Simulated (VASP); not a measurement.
Here is a VASP 6.6.1 calculation.

File INCAR:

```
ALGO     = Normal         # electronic algorithm
DIPOL    = 0.5 0.5 0.643
EDIFF    = 1E-6           # SCF threshold, eV
ENCUT    = 520            # plane-wave cutoff, eV
GGA      = CA             # functional
GGA_COMPAT= F            
IDIPOL   = 3            
ISIF     = 2              # what is computed and relaxed
ISMEAR   = 0              # smearing method
LASPH    = T              # aspherical terms in the spheres
LCHARG   = F              # write CHGCAR
LDIPOL   = T            
LREAL    = F              # projectors in reciprocal space
LWAVE    = F              # write WAVECAR
NBANDS   = 41             # bands
NELM     = 120            # most SCF steps
NELMDL   = -8           
PREC     = Accurate       # precision mode
SIGMA    = 0.04           # smearing width, eV
```

File KPOINTS:

```
k-points
0
Gamma
  6 6 1
```

POSCAR

```
C
1.0
    6.1111421849      2.1169617513      0.0000000000
   -4.8889137479      4.2339235026      0.0000000000
    0.0000000000      0.0000000000     21.6279581040
C
14
Direct
    0.2158853110      0.1436463871      0.6478625002
    0.3563536129      0.5722389239      0.6478625002
    0.5000000000      0.0000000000      0.6387835146
    0.6423588579      0.4294169550      0.6399723116
    0.7870580971      0.8576411421      0.6399723116
    0.9277610761      0.2841146890      0.6478625002
    0.0705830450      0.7129419029      0.6399723116
    0.2618797468      0.9537465144      0.6418078514
    0.4039105867      0.3808224228      0.6454797521
    0.5462534856      0.8081332324      0.6418078514
    0.6918667676      0.2381202532      0.6418078514
    0.8333333333      0.6666666667      0.6442780668
    0.9769118361      0.0960894133      0.6454797521
    0.1191775772      0.5230881639      0.6454797521
```

Potentials or basis: VASP PAW LDA potentials, release 64 (C).

The run is started by

```console
$ cat potpaw_LDA.64/C/POTCAR > POTCAR
$ mpirun -np 1 vasp_std > vasp.out
```

Question: Predict the largest force.

Answer: 1.603 eV/Å.

Forces in eV/Å, atoms in the order of the input:
```
C   -0.366 -0.347 -0.934
C    0.484 -0.143 -0.934
C    0.000  0.000  0.736
C    0.341 -0.260  1.210
C   -0.396 -0.165  1.210
C   -0.118  0.491 -0.934
C    0.055  0.425  1.210
C    0.447 -0.411 -0.187
C    0.201  0.456  0.200
C    0.132  0.593 -0.187
C   -0.579 -0.182 -0.187
C    0.000  0.000 -1.603
C    0.295 -0.402  0.200
C   -0.495 -0.054  0.200
```

The LDA single point behind this (14 atoms in its input) needed 17 min on one MPI rank of virtual AMD Turin. The host was shared with other jobs, which can slow a run.
